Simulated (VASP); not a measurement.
Wanted: the native input for a VASP 6.6.1 run.

| Item | Value |
| --- | --- |
| Task | single point |
| Functional | PBE |
| Potentials or basis | VASP PAW PBE potentials, release 64 (Al, As) |
| Cutoff | 500 eV |
| k mesh | 2 × 2 × 2 |
| Occupations | gaussian, width 0.01 eV |
| Spin | no spin polarisation |
| Dipole correction | no |
| Further INCAR settings | ALGO = Normal; EDIFF = 1e-06; NBANDS = 11 |

The structure of AlAs lies in POSCAR:

```
AlAs
1.0
    0.0000000000      2.8549159000      2.8549159000
    2.8549159000      0.0000000000      2.8549159000
    2.8549159000      2.8549159000      0.0000000000
Al As
1 1
Direct
    0.0000000000      0.0000000000      0.0000000000
    0.2500000000      0.2500000000      0.2500000000
```

One way to write it, as run:

INCAR

```
PREC = Accurate
ENCUT = 500
EDIFF = 1E-6
ISMEAR = 0
SIGMA = 0.01
LREAL = F
LASPH = T
NELM = 120
ALGO = Normal
ISIF = 2
LWAVE = F
LCHARG = F
GGA = PE
NBANDS = 11
GGA_COMPAT = F
```

KPOINTS

```
Automatic mesh
0
Gamma
  2 2 2
```

Potentials or basis: VASP PAW PBE potentials, release 64 (Al, As).

The run is started by

```bash
$ cat potpaw_PBE.64/Al/POTCAR potpaw_PBE.64/As/POTCAR > POTCAR
$ mpirun -np 1 vasp_std > vasp.out
```

Results of the run:

```
Pressure               : 5.7 GPa
Band gap on the k mesh : 1.31 eV, indirect (least direct gap 1.82 eV)
```

Caveat: the k points lie up to 0.95 Å⁻¹ apart.

Wall time 5.4 s on 1 thread of Intel Xeon 6975P-C, on a shared host, peak memory 0.16 GiB.
